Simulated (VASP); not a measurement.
# SnC2 (I4/mmm) in VASP: notebook, part 2 of 2

VASP 6.6.1. Earlier steps stand in the parts before.

### Step 3. Single point, LDA

The input, INCAR:

```
SYSTEM = SnC2
ALGO = Normal
EDIFF = 1E-6
ENCUT = 520
GGA = CA
ISIF = 2
ISMEAR = 0
LASPH = .True.
LCHARG = .False.
LREAL = .False.
LWAVE = .False.
NBANDS = 18
NELM = 100
PREC = Accurate
SIGMA = 0.01
```

The input, KPOINTS:

```
k-points
0
Gamma
  12 12 12
  0 0 0
```

The input, POSCAR:

```
SnC2
1.0
   -1.9709357220      1.9709357220      3.2327854740
    1.9709357220     -1.9709357220      3.2327854740
    1.9709357220      1.9709357220     -3.2327854740
Sn C
1 2
Direct
    0.0000000000      0.0000000000      0.0000000000
    0.5975419773      0.5975419773      0.0000000000
    0.4024580227      0.4024580227      0.0000000000
```

Potentials or basis: VASP PAW LDA potentials, release 64 (Sn_d, C).

Command:

```
> cat potpaw_LDA.64/Sn_d/POTCAR potpaw_LDA.64/C/POTCAR > POTCAR
> mpirun -np 1 vasp_std > vasp.out
```

OUTCAR:

```text
SYSTEM = SnC2
   EDIFF = 1E-6
   ENCUT = 520
   GGA = CA
   ISIF = 2
   ISMEAR = 0
   LASPH = .True.
   LREAL = .False.
   NELM = 100
   PREC = Accurate

 ion  position               nearest neighbor table
   1  0.000  0.000  0.000-   2 2.60   3 2.60   2 2.86   3 2.86   2 2.86   2 2.86   2 2.86   3 2.86
                             3 2.86   3 2.86
   2  0.598  0.598  0.000-   3 1.26   1 2.60   1 2.86   1 2.86   1 2.86   1 2.86
   3  0.402  0.402  0.000-   2 1.26   1 2.60   1 2.86   1 2.86   1 2.86   1 2.86

  LATTYP: Found a body centered tetragonal cell.
 ALAT       =     3.9418714440
 C/A-ratio  =     1.6402287695

  Lattice vectors:

 A1 = (  -1.9709357220,   1.9709357220,   3.2327854740)
 A2 = (   1.9709357220,  -1.9709357220,   3.2327854740)
 A3 = (   1.9709357220,   1.9709357220,  -3.2327854740)

Analysis of symmetry for initial positions (statically):
=====================================================================
 Subroutine PRICEL returns:
 Original cell was already a primitive cell.

 Routine SETGRP: Setting up the symmetry group for a
 body centered tetragonal supercell.

 Subroutine GETGRP returns: Found 16 space group operations
 (whereof 16 operations were pure point group operations)
 out of a pool of 16 trial point group operations.

The static configuration has the point symmetry D_4h.

Analysis of symmetry for dynamics (positions and initial velocities):
=====================================================================
 Subroutine PRICEL returns:
 Original cell was already a primitive cell.

 Routine SETGRP: Setting up the symmetry group for a
 body centered tetragonal supercell.

 Subroutine GETGRP returns: Found 16 space group operations
 (whereof 16 operations were pure point group operations)
 out of a pool of 16 trial point group operations.

The dynamic configuration has the point symmetry D_4h.
[... 111 lines left out ...]
   PSTRESS=    0.0 pullay stress
   NELECT =      22.0000    total number of electrons
   NUPDOWN=      -1.0000    fix difference up-down
   EMIN   =  10.00;   EMAX   =-10.00  energy-range for DOS
   EFERMI =   0.00;   METHOD = LEGACY
   ISMEAR =     0;   SIGMA  =   0.01  broadening in eV -4-tet -1-fermi 0-gaus
   EFERMI_NEDOS =   21; number of points for ismear=-14 and -15
   IALGO  =     38    algorithm
   IMIX   =      4    mixing-type and parameters
     AMIX     =   0.40;   BMIX     =  1.00
     AMIX_MAG =   1.60;   BMIX_MAG =  1.00
  volume/ion in A,a.u.               =      16.74       112.99
  Fermi-wavevector in a.u.,A,eV,Ry     =   1.243240  2.349384 21.029801  1.545647
  Thomas-Fermi vector in A             =   2.377560
   LORBIT       =      0    0 simple, 1 ext, 2 COOP (PROOUT), +10 PAW based schemes
   GGA     = CA    functional components
   LHFCALC =     F    Hartree Fock is set to
   AEXX    =    0.0000 exact exchange contribution
   IVDW    =     0    specifies the selected vdW correction
   LEPSILON=     F    determine dielectric tensor
   LRPA    =     F    only Hartree local field effects (RPA)
 non-spin polarized calculation
 Gauss-broadening in eV      SIGMA  =   0.01
  energy-cutoff  :      520.00
  volume of cell :       50.23
 maximum number of plane-waves:      1377
   NGX = 15   NGY = 15   NGZ = 15

 number of electron      21.9999995 magnetization

 Free energy of the ion-electron system (eV)
  ---------------------------------------------------
  ext. energy  EPLUGINS =         0.00000000
  ---------------------------------------------------
  free energy    TOTEN  =       -20.16431081 eV

  energy without entropy =      -20.16431081  energy(sigma->0) =      -20.16431081

 E-fermi :   5.7720     XC(G=0): -10.2500

 val. band max:        5.7280442499   @ k =  -0.1667   0.1667   0.1667
 cond. band min:       5.9582166220   @ k =   0.5000   0.5000  -0.0000
 fundamental gap:      0.2301723722
 Fermi energy:         5.7720291002

 k-point     1 :       0.0000    0.0000    0.0000
  band No.  band energies     occupation
      1     -16.0469      2.00000
      2     -16.0174      2.00000
      3     -15.9701      2.00000
      4     -15.9701      2.00000
      5     -15.9573      2.00000
      6      -9.7756      2.00000
[... 481 lines left out ...]
      5     -15.9444      2.00000
      6      -9.2159      2.00000
[... 10 lines left out ...]
     17      14.9552      0.00000
     18      16.8135      0.00000

 [... further k-points ...]
[... 5 lines left out ...]
  --------------------------------------------------------------------------------------
  -------------------------------------------------------------------------------------
  Total        0.0210984      0.0210984      0.1428087      0.0000000      0.0000000      0.0000000
  in kB        0.6729444      0.6729444      4.5549483      0.0000000      0.0000000      0.0000000
  external PRESSURE =       1.9669457 kB  Pullay stress =       0.0000000 kB

 VOLUME and BASIS-vectors are now :
 -----------------------------------------------------------------------------
  energy-cutoff  :      520.00
  volume of cell :       50.23
      direct lattice vectors                 reciprocal lattice vectors
    -1.970935722  1.970935722  3.232785474     0.000000000  0.253686609  0.154665382
     1.970935722 -1.970935722  3.232785474     0.253686609  0.000000000  0.154665382
     1.970935722  1.970935722 -3.232785474     0.253686609  0.253686609  0.000000000

 POSITION                                       TOTAL-FORCE (eV/Angst)
 -----------------------------------------------------------------------------------
      0.00000      0.00000      0.00000         0.000000      0.000000     -0.000000
      0.00000      0.00000      3.86345        -0.000000     -0.000000      0.092569
      0.00000      0.00000      2.60212        -0.000000     -0.000000     -0.092569
 -----------------------------------------------------------------------------------
    total drift:                               -0.000000     -0.000000     -0.000000

  FREE ENERGIE OF THE ION-ELECTRON SYSTEM (eV)
  ---------------------------------------------------
  free  energy   TOTEN  =       -20.1643108070 eV

  energy  without entropy=      -20.1643108070  energy(sigma->0) =      -20.16431081
```

OSZICAR:

```text
N       E                     dE             d eps       ncg     rms          rms(c)
DAV:   1     0.152007960359E+03    0.15201E+03   -0.10973E+04  6018   0.156E+03
DAV:   2    -0.627327492824E+01   -0.15828E+03   -0.15254E+03  6648   0.384E+02
DAV:   3    -0.226894488924E+02   -0.16416E+02   -0.16210E+02  7310   0.108E+02
DAV:   4    -0.231629650494E+02   -0.47352E+00   -0.47277E+00  6778   0.191E+01
DAV:   5    -0.231776790558E+02   -0.14714E-01   -0.14712E-01  7742   0.344E+00    0.838E+00
DAV:   6    -0.202862739691E+02    0.28914E+01   -0.69838E+00  8492   0.187E+01    0.362E+00
DAV:   7    -0.201834140316E+02    0.10286E+00   -0.13116E+00  6332   0.584E+00    0.172E+00
DAV:   8    -0.201700282066E+02    0.13386E-01   -0.15396E-01  7158   0.285E+00    0.406E-01
DAV:   9    -0.201644847534E+02    0.55435E-02   -0.37906E-02  8102   0.119E+00    0.122E-01
DAV:  10    -0.201642954918E+02    0.18926E-03   -0.32040E-03  6294   0.320E-01    0.589E-02
DAV:  11    -0.201643132489E+02   -0.17757E-04   -0.25595E-04  6960   0.935E-02    0.256E-02
DAV:  12    -0.201643126697E+02    0.57924E-06   -0.53859E-05  6716   0.546E-02    0.794E-03
DAV:  13    -0.201643108996E+02    0.17701E-05   -0.14851E-05  7276   0.195E-02    0.210E-03
DAV:  14    -0.201643108070E+02    0.92588E-07   -0.88856E-07  3228   0.802E-03
   1 F= -.20164311E+02 E0= -.20164311E+02  d E =-.517355E-13
```

Run time: 73 s. Hardware: 1 thread of AMD EPYC 9R45 (Zen 5), shared host; peak memory 0.22 GiB.

What came out:

* Free energy: -20.1643 eV
* Pressure: 0.2 GPa
* Largest force: 0.093 eV/Å
* Band gap on the k mesh: 0.23 eV, indirect (least direct gap 1.01 eV)

Forces in eV/Å, atoms in the order of the input:
```
Sn   0.000  0.000  0.000
C    0.000  0.000  0.093
C    0.000  0.000 -0.093
```

Caveat: spin-orbit coupling is left out, which moves the levels of the heavy elements. A k mesh can miss the band edges.

### Step 4. Relaxation of cell and atoms, LDA

The input, INCAR:

```
SYSTEM = SnC2
PREC = Accurate ; ENCUT = 600
EDIFF = 1E-6 ; ISMEAR = 0
SIGMA = 0.01 ; LREAL = .FALSE.
LASPH = .TRUE. ; NELM = 100
ALGO = Normal ; ISIF = 3
LWAVE = .FALSE. ; LCHARG = .FALSE.
GGA = CA ; IBRION = 2
NSW = 80 ; EDIFFG = -0.001
```

The input, KPOINTS:

```
Automatic mesh
0
G
  12 12 12
  0 0 0
```

The input, POSCAR:

```
SnC2
1.0
   -1.9707565603      1.9707565603      3.2330744802
    1.9707565603     -1.9707565603      3.2330744802
    1.9707565603      1.9707565603     -3.2330744802
Sn C
1 2
Direct
    0.0000000000      0.0000000000      0.0000000000
    0.5975338895      0.5975338895      0.0000000000
    0.4024661105      0.4024661105      0.0000000000
```

Command:

```
> cat potpaw_LDA.64/Sn_d/POTCAR potpaw_LDA.64/C/POTCAR > POTCAR
> mpirun -np 1 vasp_std > vasp.out
```

Wall time 15 min (1 thread of AMD EPYC 9R45 (Zen 5), shared host); peak memory 0.27 GiB.

Results (log left out):

| Item | Value |
| --- | --- |
| Free energy | -20.1672 eV |
| Relaxed volume | 16.75 Å³/atom |
| Relaxed cell | a = 4.269 Å, b = 4.269 Å, c = 4.269 Å, α = 125.00°, β = 125.00°, γ = 81.54° |
| Space group after relaxing (to 0.05 Å) | I4/mmm (No. 139) |
| Energy gained by relaxing | 0.0 meV/atom |
| Ionic steps | 53 |
| Pressure after relaxing | 0.0 GPa |
| Band gap on the k mesh | 0.22 eV, indirect (least direct gap 1.01 eV) |

Final structure:
```
Sn C
1.0
    -1.97105    1.97105    3.23302
     1.97105   -1.97105    3.23302
     1.97105    1.97105   -3.23302
Sn C
1 2
Direct
  0.00000 0.00000 0.00000
  0.59763 0.59763 0.00000
  0.40237 0.40237 0.00000
```

Levels at points of the mesh, in eV from the valence-band top:
| k point | band 7 | band 8 | band 9 | band 10 | band 11 | band 12 | band 13 | band 14 | band 15 |
| --- | --- | --- | --- | --- | --- | --- | --- | --- | --- |
| (0.00, 0.00, 0.00) | -7.92 | -4.88 | -3.89 | -3.89 | -0.42 | 2.17 | 2.17 | 2.57 | 4.46 |
| (0.50, 0.00, 0.00) | -9.00 | -4.73 | -4.69 | -3.71 | -0.93 | 0.50 | 1.56 | 2.07 | 4.52 |
| (0.50, 0.50, 0.00) | -6.93 | -6.53 | -6.17 | -5.11 | -1.26 | 0.22 | 3.86 | 4.04 | 4.05 |
| (0.50, 0.50, 0.50) | -8.06 | -6.36 | -4.86 | -4.86 | -1.94 | 3.89 | 4.64 | 4.64 | 4.88 |

Caveat: spin-orbit coupling is left out, which moves the levels of the heavy elements. A k mesh can miss the band edges.

### Step 5. Overview

| task | cell | cutoff (eV) | gap on the mesh (eV) | pressure (GPa) |
| --- | --- | --- | --- | --- |
| relaxation of cell and atoms | relaxed to 12 GPa | 600 | none | 12.0 |
| single point | as given | 520 | 0.23 | 0.2 |
| relaxation of cell and atoms | relaxed | 600 | 0.22 | 0.0 |

Alike in all rows: level LDA; potentials or basis VASP PAW LDA potentials, release 64 (Sn_d, C); no spin polarisation; k mesh 12 × 12 × 12; smearing gaussian 0.01 eV.

Caveats: spin-orbit coupling is left out, which moves the levels of the heavy elements; the cell is relaxed towards a set pressure, so the enthalpy falls and the energy may rise (some runs); the volume moved by over 15 % at a fixed basis, so the end points are rough (some runs).

Absolute energies hang on the potentials; compare differences alone.
